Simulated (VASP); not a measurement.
# ScRu3 (I4/mmm) in VASP: settings compared

The runs below take ScRu3 through relaxation of cell and atoms, single point, with PBEsol+U, PBEsol.

Everything below comes from runs of VASP 6.6.1. Logs are shortened: lines on timing, memory, paths and dates and some standing lists are left out, and cuts for length are marked.

### Step 1. The cell of the first run

The structure is tetragonal, space group I4/mmm (No. 139). The conventional cell has a = 3.899 Å, b = 3.899 Å, c = 8.045 Å, α = 90.00°, β = 90.00°, γ = 90.00°. Ru (site symmetry 4/mmm) has 4 Sc at 2.76 Å and 8 Ru at 2.80 Å within 3.6 Å. Within 3.6 Å of Ru (site symmetry -4m2) lie 8 Ru at 2.76 to 2.80 Å and 4 Sc at 2.80 Å. Within 3.6 Å of Sc (site symmetry 4/mmm) lie 12 Ru at 2.76 to 2.80 Å.

### Step 2. Relaxation of cell and atoms, PBEsol+U

File INCAR:

```
SYSTEM = ScRu3
  PREC = Accurate
  ENCUT = 600
  EDIFF = 1E-6
  ISMEAR = -1
  SIGMA = 0.05
  LREAL = .FALSE.
  LASPH = .TRUE.
  NELM = 150
  ALGO = Normal
  ISIF = 3
  LWAVE = .FALSE.
  LCHARG = .FALSE.
  LMAXMIX = 4
  LDAU = .TRUE.
  LDAUTYPE = 2
  LDAUL = 2 2
  LDAUU = 2 2
  LDAUJ = 0 0
  LDAUPRINT = 1
  GGA = PS
  IBRION = 2
  NSW = 60
  EDIFFG = -0.01
```

File KPOINTS:

```
regular mesh
0
G
  7 7 7
  0 0 0
```

File POSCAR:

```
ScRu3
1.0
   -1.9492590000      1.9492590000      4.0222910000
    1.9492590000     -1.9492590000      4.0222910000
    1.9492590000      1.9492590000     -4.0222910000
Ru Sc
3 1
Direct
    0.5000000000      0.5000000000      0.0000000000
    0.2500000000      0.7500000000      0.5000000000
    0.7500000000      0.2500000000      0.5000000000
    0.0000000000      0.0000000000      0.0000000000
```

Potentials or basis: VASP PAW PBE potentials, release 64 (Ru_pv, Sc_sv).

On the command line:

```
$ cat potpaw_PBE.64/Ru_pv/POTCAR potpaw_PBE.64/Sc_sv/POTCAR > POTCAR
$ mpirun -np 1 vasp_std > vasp.out
```

OUTCAR:

```text
SYSTEM = ScRu3
   PREC = Accurate
   ENCUT = 600
   EDIFF = 1E-6
   ISMEAR = -1
   LREAL = .FALSE.
   LASPH = .TRUE.
   NELM = 150
   ISIF = 3
   GGA = PS
   IBRION = 2
   NSW = 60
   EDIFFG = -0.01

 ion  position               nearest neighbor table
   1  0.500  0.500  0.000-   4 2.76   4 2.76   4 2.76   4 2.76   3 2.80   2 2.80   3 2.80   3 2.80
                             2 2.80   2 2.80   3 2.80   2 2.80
   2  0.250  0.750  0.500-   3 2.76   3 2.76   3 2.76   3 2.76   4 2.80   1 2.80   4 2.80   1 2.80
                             4 2.80   4 2.80   1 2.80   1 2.80
   3  0.750  0.250  0.500-   2 2.76   2 2.76   2 2.76   2 2.76   4 2.80   1 2.80   4 2.80   4 2.80
                             1 2.80   1 2.80   4 2.80   1 2.80
   4  0.000  0.000  0.000-   1 2.76   1 2.76   1 2.76   1 2.76   3 2.80   2 2.80   3 2.80   2 2.80
                             3 2.80   3 2.80   2 2.80   2 2.80

  LATTYP: Found a body centered tetragonal cell.
 ALAT       =     3.8985180000
 C/A-ratio  =     2.0634974624

  Lattice vectors:

 A1 = (  -1.9492590000,   1.9492590000,   4.0222910000)
 A2 = (   1.9492590000,  -1.9492590000,   4.0222910000)
 A3 = (   1.9492590000,   1.9492590000,  -4.0222910000)

Analysis of symmetry for initial positions (statically):
=====================================================================
 Subroutine PRICEL returns:
 Original cell was already a primitive cell.

 Routine SETGRP: Setting up the symmetry group for a
 body centered tetragonal supercell.

 Subroutine GETGRP returns: Found 16 space group operations
 (whereof 16 operations were pure point group operations)
 out of a pool of 16 trial point group operations.

The static configuration has the point symmetry D_4h.

Analysis of symmetry for dynamics (positions and initial velocities):
=====================================================================
 Subroutine PRICEL returns:
 Original cell was already a primitive cell.

 Routine SETGRP: Setting up the symmetry group for a
 body centered tetragonal supercell.

 Subroutine GETGRP returns: Found 16 space group operations
 (whereof 16 operations were pure point group operations)
 out of a pool of 16 trial point group operations.

The dynamic configuration has the point symmetry D_4h.

 Subroutine INISYM returns: Found 16 space group operations
 (whereof 16 operations are pure point group operations),
 and found     1 'primitive' translations

----------------------------------------------------------------------------------------

                                     Primitive cell

  volume of cell :      61.1326

  direct lattice vectors                    reciprocal lattice vectors
    -1.949259000  1.949259000  4.022291000     0.000000000  0.256507729  0.124307267
     1.949259000 -1.949259000  4.022291000     0.256507729  0.000000000  0.124307267
     1.949259000  1.949259000 -4.022291000     0.256507729  0.256507729  0.000000000

  length of vectors
     4.876273801  4.876273801  4.876273801     0.285041246  0.285041246  0.362756710

  position of ions in fractional coordinates (direct lattice)
     0.500000000  0.500000000  0.000000000
     0.250000000  0.750000000  0.500000000
     0.750000000  0.250000000  0.500000000
     0.000000000  0.000000000  0.000000000

  ion indices of the primitive-cell ions
   primitive index   ion index
                 1           1
                 2           2
                 3           3
                 4           4

----------------------------------------------------------------------------------------

 KPOINTS: regular mesh

Automatic generation of k-mesh.
 Grid dimensions read from file:
 generate k-points for:    7    7    7

 Generating k-lattice:

  Cartesian coordinates                     Fractional coordinates (reciprocal lattice)
     0.000000000  0.036643961  0.017758181     0.142857143  0.000000000  0.000000000
     0.036643961  0.000000000  0.017758181     0.000000000  0.142857143  0.000000000
     0.036643961  0.036643961  0.000000000     0.000000000  0.000000000  0.142857143

  Length of vectors
     0.040720178  0.040720178  0.051822387

  Shift w.r.t. Gamma in fractional coordinates (k-lattice)
     0.000000000  0.000000000  0.000000000

 Subroutine IBZKPT returns following result:
 ===========================================

 Found     40 irreducible k-points:

 Following reciprocal coordinates:
            Coordinates               Weight
  0.000000  0.000000  0.000000      1.000000
  0.142857 -0.000000  0.000000      8.000000
  0.285714 -0.000000  0.000000      8.000000
  0.428571 -0.000000  0.000000      8.000000
  0.142857  0.142857  0.000000      8.000000
  0.285714  0.142857  0.000000     16.000000
[... 16 lines left out ...]
 -0.142857  0.285714  0.142857      8.000000
 -0.428571  0.428571  0.142857      8.000000
 [... further k-points ...]
   k-points           NKPTS =     40   k-points in BZ     NKDIM =     40   number of bands    NBANDS=     31
   number of dos      NEDOS =    301   number of ions     NIONS =      4
   total plane-waves  NPLWV =  64000
   dimension x,y,z NGX =    40 NGY =   40 NGZ =   40
   dimension x,y,z NGXF=    80 NGYF=   80 NGZF=   80
   ions per type =               3   1
   NGX,Y,Z   is equivalent  to a cutoff of  13.64, 13.64, 13.64 a.u.
   NGXF,Y,Z  is equivalent  to a cutoff of  27.27, 27.27, 27.27 a.u.
 SYSTEM =  ScRu3
   PREC   = accura    normal or accurate (medium, high low for compatibility)
   ISTART =      0    job   : 0-new  1-cont  2-samecut
   ICHARG =      2    charge: 1-file 2-atom 10-const
   ISPIN  =      1    spin polarized calculation?
   LNONCOLLINEAR =      F non collinear calculations
   LSORBIT =      F    spin-orbit coupling
   LASPH  =      T    aspherical Exc in radial PAW
   ENCUT  =  600.0 eV  44.10 Ry    6.64 a.u.   9.74  9.74  9.74*2*pi/ulx,y,z
   NELM   =    150;   NELMIN=  2; NELMDL= -5     # of ELM steps
   EDIFF  = 0.1E-05   stopping-criterion for ELM
   LREAL  =      F    real-space projection
   EDIFFG = -.1E-01   stopping-criterion for IOM
   NSW    =     60    number of steps for IOM
   IBRION =      2    ionic relax: 0-MD 1-quasi-New 2-CG
   NFREE  =      1    steps in history (QN), initial steepest desc. (CG)
   ISIF   =      3    stress and relaxation
   ISYM   =      2    0-nonsym 1-usesym 2-fastsym
   POTIM  = 0.5000    time-step for ionic-motion
   TEBEG  =    0.0;   TEEND  =   0.0 temperature during run
   PSTRESS=    0.0 pullay stress
   NELECT =      53.0000    total number of electrons
   NUPDOWN=      -1.0000    fix difference up-down
   EMIN   =  10.00;   EMAX   =-10.00  energy-range for DOS
   EFERMI =   0.00;   METHOD = LEGACY
   ISMEAR =    -1;   SIGMA  =   0.05  broadening in eV -4-tet -1-fermi 0-gaus
   EFERMI_NEDOS =   21; number of points for ismear=-14 and -15
   IALGO  =     38    algorithm
   IMIX   =      4    mixing-type and parameters
     AMIX     =   0.40;   BMIX     =  1.00
     AMIX_MAG =   1.60;   BMIX_MAG =  1.00
  volume/ion in A,a.u.               =      15.28       103.14
  Fermi-wavevector in a.u.,A,eV,Ry     =   1.561023  2.949905 33.154573  2.436792
  Thomas-Fermi vector in A             =   2.664149
   LORBIT       =      0    0 simple, 1 ext, 2 COOP (PROOUT), +10 PAW based schemes
 LDA+U is selected, type is set to LDAUTYPE =  2
   angular momentum for each species LDAUL =     2    2
   U (eV)           for each species LDAUU =   2.0  2.0
   J (eV)           for each species LDAUJ =   0.0  0.0
   GGA     = PS    functional components
   LHFCALC =     F    Hartree Fock is set to
   AEXX    =    0.0000 exact exchange contribution
   IVDW    =     0    specifies the selected vdW correction
   LEPSILON=     F    determine dielectric tensor
   LRPA    =     F    only Hartree local field effects (RPA)
 conjugate gradient relaxation of ions
 non-spin polarized calculation
  energy-cutoff  :      600.00
  volume of cell :       61.13
 maximum number of plane-waves:      2057
   NGX = 19   NGY = 19   NGZ = 19

--------------------------------------- Ionic step        1  -------------------------------------------

 number of electron      53.0000000 magnetization

 Free energy of the ion-electron system (eV)
  ---------------------------------------------------
  ext. energy  EPLUGINS =         0.00000000
  ---------------------------------------------------
  free energy    TOTEN  =       -28.95061673 eV

  energy without entropy =      -28.91219460  energy(sigma->0) =      -28.93140566

------------------------ aborting loop because EDIFF is reached ----------------------------------------

  FORCE on cell =-STRESS in cart. coord.  units (eV):
  Direction    XX          YY          ZZ          XY          YZ          ZX
  --------------------------------------------------------------------------------------
  -------------------------------------------------------------------------------------
  Total       -3.2890547     -3.2890547     -2.4533587      0.0000000      0.0000000      0.0000000
  in kB      -86.2003650    -86.2003650    -64.2982364      0.0000000      0.0000000      0.0000000
  external PRESSURE =     -78.8996555 kB  Pullay stress =       0.0000000 kB
[... 95 lines left out ...]
  FREE ENERGIE OF THE ION-ELECTRON SYSTEM (eV)
  ---------------------------------------------------
  free  energy   TOTEN  =       -29.0114842357 eV

  energy  without entropy=      -28.9756694051  energy(sigma->0) =      -28.99357682

[... ionic steps 4 to 7 ...]

--------------------------------------- Ionic step        8  -------------------------------------------

 number of electron      53.0000000 magnetization

 E-fermi :  10.0103     XC(G=0): -13.3978

 val. band max:       10.0023430953   @ k =  -0.4286   0.1429  -0.0000
 cond. band min:      10.0112341610   @ k =  -0.2857  -0.2857   0.1429
 fundamental gap:      0.0088910656
 Fermi energy:        10.0102986498

 k-point     1 :       0.0000    0.0000    0.0000
  band No.  band energies     occupation
      1     -38.5474      2.00000
      2     -32.3010      2.00000
      3     -32.3010      2.00000
      4     -32.2723      2.00000
      5     -31.9612      2.00000
      6     -31.9612      2.00000
[... 1014 lines left out ...]
--------------------------------------- Ionic step       10  -------------------------------------------

 number of electron      53.0000000 magnetization

 Free energy of the ion-electron system (eV)
  ---------------------------------------------------
  ext. energy  EPLUGINS =         0.00000000
  ---------------------------------------------------
  free energy    TOTEN  =       -29.01529908 eV

  energy without entropy =      -28.98232412  energy(sigma->0) =      -28.99881160

 E-fermi :   9.9944     XC(G=0): -13.3913

 val. band max:        9.9863799692   @ k =  -0.4286   0.1429  -0.0000
 cond. band min:       9.9951105157   @ k =  -0.2857  -0.2857   0.1429
 fundamental gap:      0.0087305464
 Fermi energy:         9.9943661628

 k-point     1 :       0.0000    0.0000    0.0000
  band No.  band energies     occupation
      1     -38.5672      2.00000
      2     -32.3152      2.00000
      3     -32.3152      2.00000
      4     -32.2861      2.00000
      5     -31.9763      2.00000
      6     -31.9763      2.00000
[... 838 lines left out ...]
  FREE ENERGIE OF THE ION-ELECTRON SYSTEM (eV)
  ---------------------------------------------------
  free  energy   TOTEN  =       -29.0152990793 eV

  energy  without entropy=      -28.9823241158  energy(sigma->0) =      -28.99881160

 reached required accuracy - stopping structural energy minimisation
```

Wall time 6.6 min (1 thread of Intel Xeon 6975P-C (Granite Rapids), shared host); peak memory 0.28 GiB.

What came out:

```
Free energy                           : -29.0153 eV
Relaxed volume                        : 14.71 Å³/atom
Relaxed cell                          : a = 4.849 Å, b = 4.849 Å, c = 4.849 Å, α = 133.57°, β = 133.57°, γ = 67.76°
Space group after relaxing (to 0.1 Å) : I4/mmm (No. 139)
Energy gained by relaxing             : 16.2 meV/atom
Ionic steps                           : 10
Pressure after relaxing               : 0.0 GPa
Band gap on the k mesh                : zero (an odd number of electrons rules out a gap without spin polarisation)
```

Step by step:
| step | energy change (eV) | largest force (eV/Å) | pressure (GPa) | volume (Å³) |
| --- | --- | --- | --- | --- |
| 1 | 0.0000 | 0.0000 | -7.89 | 61.13 |
| 2 | 0.1657 | 0.0000 | 19.03 | 54.71 |
| 3 | -0.0609 | 0.0000 | -0.10 | 58.84 |
| 4 | -0.0609 | 0.0000 | 0.09 | 58.79 |
| 5 | -0.0609 | 0.0000 | 0.27 | 58.75 |
| 6 | -0.0633 | 0.0000 | 0.25 | 58.76 |
| 7 | -0.0646 | 0.0000 | 0.25 | 58.78 |
| 8 | -0.0646 | 0.0000 | 0.26 | 58.78 |
| 9 | -0.0644 | 0.0000 | -0.57 | 59.00 |
| 10 | -0.0647 | 0.0000 | -0.01 | 58.84 |

Final structure:
```
CELL_PARAMETERS angstrom
-1.91161 1.91161 4.02580
1.91161 -1.91161 4.02580
1.91161 1.91161 -4.02580
ATOMIC_POSITIONS crystal
Ru 0.50000 0.50000 0.00000
Ru 0.25000 0.75000 0.50000
Ru 0.75000 0.25000 0.50000
Sc 0.00000 0.00000 0.00000
```

Eigenvalues of the final occupation matrices:
```tsv
site	spin	trace	eigenvalues
site 1 d	1	3.08	0.52 0.52 0.56 0.71 0.76
site 1 d	2	3.08	0.52 0.52 0.56 0.71 0.76
site 2 d	1	3.06	0.58 0.60 0.62 0.63 0.63
site 2 d	2	3.06	0.58 0.60 0.62 0.63 0.63
site 3 d	1	3.06	0.58 0.60 0.62 0.63 0.63
site 3 d	2	3.06	0.58 0.60 0.62 0.63 0.63
site 4 d	1	0.56	0.08 0.10 0.11 0.11 0.14
site 4 d	2	0.56	0.08 0.10 0.11 0.11 0.14
```

Caveat: the PAW data sets were made with another functional, which shifts forces and pressure a little; U without spin polarisation on a metal has little footing; the U is typed as a test and isn't derived for this compound.

(Part 1 of 2 ends here.)

The gap in the log of VASP goes by the Fermi energy; the results here count the filled bands.